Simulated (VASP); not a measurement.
# TePt (P6_3/mmc) in VASP: further runs, part 2 of 2

VASP 6.6.1.

### 3 Single point, LDA, collinear spin (20.16 Å³/atom)

This run uses another cell than the first one, of 20.16 Å³/atom.

Contents of INCAR:

```
  PREC = Accurate
  ENCUT = 520
  EDIFF = 1E-7
  ISMEAR = 0
  SIGMA = 0.15
  LREAL = F
  LASPH = T
  NELM = 150
  ALGO = Normal
  ISIF = 2
  LWAVE = F
  LCHARG = F
  ISPIN = 2
  MAGMOM = 0 0 0.188 0.188
  LORBIT = 11
  NUPDOWN = 0.375
  LMAXMIX = 4
  GGA = CA
  NBANDS = 28
```

Contents of KPOINTS:

```
regular mesh
0
Gamma
  12 12 8
```

Contents of POSCAR:

```
TePt
1.0
    4.1415702800      0.0000000000      0.0000000000
   -2.0707851400      3.5867050741      0.0000000000
    0.0000000000      0.0000000000      5.4297017838
Te Pt
2 2
Direct
    0.3333333333      0.6666666667      0.2500000000
    0.6666666667      0.3333333333      0.7500000000
    0.0000000000      0.0000000000      0.0000000000
    0.0000000000      0.0000000000      0.5000000000
```

Potentials or basis: VASP PAW LDA potentials, release 64 (Te, Pt).

Run with:

```
> cat potpaw_LDA.64/Te/POTCAR potpaw_LDA.64/Pt/POTCAR > POTCAR
> mpirun -np 1 vasp_std > vasp.out
```

OUTCAR:

```text
PREC = Accurate
   ENCUT = 520
   EDIFF = 1E-7
   ISMEAR = 0
   LREAL = F
   LASPH = T
   NELM = 150
   ISIF = 2
   ISPIN = 2
   LORBIT = 11
   NUPDOWN = 0.375
   GGA = CA

 ion  position               nearest neighbor table
   1  0.333  0.667  0.250-   3 2.75   4 2.75   3 2.75   4 2.75   3 2.75   4 2.75   2 3.62   2 3.62
                             2 3.62   2 3.62   2 3.62   2 3.62
   2  0.667  0.333  0.750-   3 2.75   4 2.75   3 2.75   4 2.75   3 2.75   4 2.75   1 3.62   1 3.62
                             1 3.62   1 3.62   1 3.62   1 3.62
   3  0.000  0.000  0.000-   4 2.71   4 2.71   1 2.75   2 2.75   2 2.75   1 2.75   2 2.75   1 2.75

   4  0.000  0.000  0.500-   3 2.71   3 2.71   1 2.75   2 2.75   2 2.75   1 2.75   2 2.75   1 2.75

  LATTYP: Found a hexagonal cell.
 ALAT       =     4.1415702800
 C/A-ratio  =     1.3110249052

  Lattice vectors:

 A1 = (   4.1415702800,   0.0000000000,   0.0000000000)
 A2 = (  -2.0707851400,   3.5867050741,   0.0000000000)
 A3 = (   0.0000000000,   0.0000000000,   5.4297017838)

Analysis of symmetry for initial positions (statically):
=====================================================================
 Subroutine PRICEL returns:
 Original cell was already a primitive cell.

 Routine SETGRP: Setting up the symmetry group for a
 hexagonal supercell.

 Subroutine GETGRP returns: Found 24 space group operations
 (whereof 12 operations were pure point group operations)
 out of a pool of 24 trial point group operations.

The static configuration has the point symmetry D_3d.
 The point group associated with its full space group is D_6h.

Analysis of symmetry for dynamics (positions and initial velocities):
=====================================================================
 Subroutine PRICEL returns:
 Original cell was already a primitive cell.

 Routine SETGRP: Setting up the symmetry group for a
 hexagonal supercell.

 Subroutine GETGRP returns: Found 24 space group operations
 (whereof 12 operations were pure point group operations)
 out of a pool of 24 trial point group operations.

[... 172 lines left out ...]
 cond. band min:      10.3974462040   @ k =   0.2500   0.0833   0.3750
 fundamental gap:     -0.2958736831
 Fermi energy:        10.7015172417

 spin component 1

 k-point     1 :       0.0000    0.0000    0.0000
  band No.  band energies     occupation
      1      -4.1162      1.00000
      2      -1.0248      1.00000
      3       2.7654      1.00000
      4       3.8470      1.00000
      5       3.8470      1.00000
      6       4.4119      1.00000
[... 733 lines left out ...]
     27      21.4613      0.00000
     28      21.6356      0.00000

 [... further k-points ...]

 spin component 2

 k-point     1 :       0.0000    0.0000    0.0000
  band No.  band energies     occupation
      1      -4.0694      1.00000
      2      -0.9760      1.00000
      3       2.8123      1.00000
      4       3.8985      1.00000
      5       3.8985      1.00000
      6       4.4682      1.00000
[... 733 lines left out ...]
     27      21.5006      0.00000
     28      21.6791      0.00000

 [... further k-points ...]

------------------------ aborting loop because EDIFF is reached ----------------------------------------

  FORCE on cell =-STRESS in cart. coord.  units (eV):
  Direction    XX          YY          ZZ          XY          YZ          ZX
  --------------------------------------------------------------------------------------
  -------------------------------------------------------------------------------------
  Total        3.4326643      3.4326643      3.6902707     -0.0000000      0.0000000      0.0000000
  in kB       68.1875736     68.1875736     73.3047509     -0.0000000      0.0000000      0.0000000
  external PRESSURE =      69.8932994 kB  Pullay stress =       0.0000000 kB

 VOLUME and BASIS-vectors are now :
 -----------------------------------------------------------------------------
  energy-cutoff  :      520.00
  volume of cell :       80.66
      direct lattice vectors                 reciprocal lattice vectors
     4.141570280  0.000000000  0.000000000     0.241454311  0.139403712  0.000000000
    -2.070785140  3.586705074  0.000000000     0.000000000  0.278807423  0.000000000
     0.000000000  0.000000000  5.429701784     0.000000000  0.000000000  0.184172177

 POSITION                                       TOTAL-FORCE (eV/Angst)
 -----------------------------------------------------------------------------------
     -0.00000      2.39114      1.35743        -0.000000      0.000000      0.000000
      2.07079      1.19557      4.07228         0.000000     -0.000000      0.000000
      0.00000      0.00000      0.00000        -0.000000      0.000000      0.000000
      0.00000      0.00000      2.71485        -0.000000      0.000000      0.000000
 -----------------------------------------------------------------------------------
    total drift:                               -0.000000      0.000000      0.000000

  FREE ENERGIE OF THE ION-ELECTRON SYSTEM (eV)
  ---------------------------------------------------
  free  energy   TOTEN  =       -23.4024969064 eV

  energy  without entropy=      -23.3803686886  energy(sigma->0) =      -23.39143280

 total charge

# of ion       s       p       d       tot
------------------------------------------
    1        1.418   1.819   0.121   3.358
    2        1.418   1.819   0.121   3.358
    3        0.655   0.572   8.263   9.490
    4        0.655   0.572   8.263   9.490
--------------------------------------------------
tot          4.145   4.784  16.768  25.697

 magnetization (x)

# of ion       s       p       d       tot
------------------------------------------
    1        0.010   0.042   0.003   0.055
    2        0.010   0.042   0.003   0.055
    3        0.005   0.013   0.078   0.095
    4        0.005   0.013   0.078   0.095
--------------------------------------------------
tot          0.029   0.110   0.162   0.300
```

stdout:

```text
POSCAR found type information on POSCAR TePt
 POSCAR found :  2 types and       4 ions
 scaLAPACK will be used
 LDA part: xc-table for (Slater(with rela. corr.)+CA(PZ))
 , standard interpolation
 POSCAR, INCAR and KPOINTS ok, starting setup
 FFT: planning ... GRIDC
 FFT: planning ... GRID_SOFT
 FFT: planning ... GRID
 WAVECAR not read
 entering main loop
```

It took 3.8 min on 1 thread of Intel Xeon (Emerald Rapids), shared host; peak memory 0.41 GiB.

Results:

* Free energy: -23.4025 eV
* Pressure: 7.0 GPa
* Net moment: 0.38 μB per cell
* Site moments: Te +0.06; Pt +0.10 μB
* Valence electrons inside the program's atomic spheres: Te 3.36; Pt 9.49

Caveat: the cell stands under pressure; spin-orbit coupling is left out, which moves the levels of the heavy elements; the total moment is fixed, so each spin has its own Fermi level and the state may be an excited one.

### 4 Single point, LDA, collinear spin (20.16 Å³/atom)

This run uses another cell than the first one, of 20.16 Å³/atom.

Contents of INCAR:

```
PREC     = Accurate       # precision mode
ENCUT    = 520            # plane-wave cutoff, eV
EDIFF    = 1E-6           # SCF threshold, eV
ISMEAR   = 0              # smearing method
SIGMA    = 0.15           # smearing width, eV
LREAL    = False          # projectors in reciprocal space
LASPH    = True           # aspherical terms in the spheres
NELM     = 150            # most SCF steps
ALGO     = Normal         # electronic algorithm
ISIF     = 2              # what is computed and relaxed
LWAVE    = False          # write WAVECAR
LCHARG   = False          # write CHGCAR
ISPIN    = 2              # spin polarisation
MAGMOM   = 0 0 0.438 0.438 # initial moments
LORBIT   = 11             # projections on sites
NUPDOWN  = 0.875          # fixed moment
LMAXMIX  = 4              # l up to which the mixer works
GGA      = CA             # functional
NBANDS   = 28             # bands
```

Contents of KPOINTS:

```
Automatic mesh
0
Gamma
  12 12 8
```

POSCAR is that of step 3.

Potentials or basis: VASP PAW LDA potentials, release 64 (Te, Pt).

Run with:

```
> cat potpaw_LDA.64/Te/POTCAR potpaw_LDA.64/Pt/POTCAR > POTCAR
> mpirun -np 1 vasp_std > vasp.out
```

OUTCAR:

```text
PREC = Accurate
   ENCUT = 520
   EDIFF = 1E-6
   ISMEAR = 0
   LREAL = False
   LASPH = True
   NELM = 150
   ISIF = 2
   ISPIN = 2
   LORBIT = 11
   NUPDOWN = 0.875
   GGA = CA

 ion  position               nearest neighbor table
   1  0.333  0.667  0.250-   3 2.75   4 2.75   3 2.75   4 2.75   3 2.75   4 2.75   2 3.62   2 3.62
                             2 3.62   2 3.62   2 3.62   2 3.62
   2  0.667  0.333  0.750-   3 2.75   4 2.75   3 2.75   4 2.75   3 2.75   4 2.75   1 3.62   1 3.62
                             1 3.62   1 3.62   1 3.62   1 3.62
   3  0.000  0.000  0.000-   4 2.71   4 2.71   1 2.75   2 2.75   2 2.75   1 2.75   2 2.75   1 2.75

[... 1726 lines left out ...]
     4.141570280  0.000000000  0.000000000     0.241454311  0.139403712  0.000000000
    -2.070785140  3.586705074  0.000000000     0.000000000  0.278807423  0.000000000
     0.000000000  0.000000000  5.429701784     0.000000000  0.000000000  0.184172177

 POSITION                                       TOTAL-FORCE (eV/Angst)
 -----------------------------------------------------------------------------------
     -0.00000      2.39114      1.35743         0.000000      0.000000      0.000000
      2.07079      1.19557      4.07228        -0.000000      0.000000      0.000000
      0.00000      0.00000      0.00000         0.000000     -0.000000      0.000000
      0.00000      0.00000      2.71485         0.000000     -0.000000      0.000000
 -----------------------------------------------------------------------------------
    total drift:                               -0.000000      0.000000      0.000000

  FREE ENERGIE OF THE ION-ELECTRON SYSTEM (eV)
  ---------------------------------------------------
  free  energy   TOTEN  =       -23.2722062088 eV

  energy  without entropy=      -23.2492079129  energy(sigma->0) =      -23.26070706

 total charge

# of ion       s       p       d       tot
------------------------------------------
    1        1.416   1.823   0.121   3.361
    2        1.416   1.823   0.121   3.361
    3        0.655   0.573   8.258   9.487
    4        0.655   0.573   8.258   9.487
--------------------------------------------------
tot          4.143   4.794  16.758  25.695

 magnetization (x)

# of ion       s       p       d       tot
------------------------------------------
    1        0.022   0.100   0.007   0.129
    2        0.022   0.100   0.007   0.129
    3        0.010   0.029   0.178   0.218
    4        0.010   0.029   0.178   0.218
--------------------------------------------------
tot          0.066   0.260   0.370   0.695
```

Run time: 3.4 min. Hardware: 1 thread of Intel Xeon (Emerald Rapids), shared host; peak memory 0.4 GiB.

What came out:

```yaml
Free_energy: -23.2722 eV
Pressure: 7.3 GPa
Net_moment: 0.88 μB per cell
Site_moments: Te +0.13; Pt +0.22 μB
Valence_electrons_inside_the_program's_atomic_spheres: Te 3.36; Pt 9.49
```

Caveat: the cell stands under pressure; spin-orbit coupling is left out, which moves the levels of the heavy elements; the total moment is fixed, so each spin has its own Fermi level and the state may be an excited one.

### 5 Overview

```tsv
fixed moment (μB)	cell	pressure (GPa)	moment (μB)
0.625	a = 4.083, b = 4.083, c = 5.353 Å, angles 90.0, 90.0, 120.0°, 4 atoms	15.6	0.62
0.375	a = 4.142, b = 4.142, c = 5.430 Å, angles 90.0, 90.0, 120.0°, 4 atoms	7.0	0.38
0.875	a = 4.142, b = 4.142, c = 5.430 Å, angles 90.0, 90.0, 120.0°, 4 atoms	7.3	0.88
```

Alike in all rows: task single point; level LDA; potentials or basis VASP PAW LDA potentials, release 64 (Te, Pt); spin collinear; k mesh 12 × 12 × 8; cutoff (eV) 520; smearing gaussian 0.15 eV.

Caveats: the cell stands under pressure; spin-orbit coupling is left out, which moves the levels of the heavy elements; the total moment is fixed, so each spin has its own Fermi level and the state may be an excited one.

Total energies depend on the potentials used, so only differences within one code and one set of settings carry meaning.
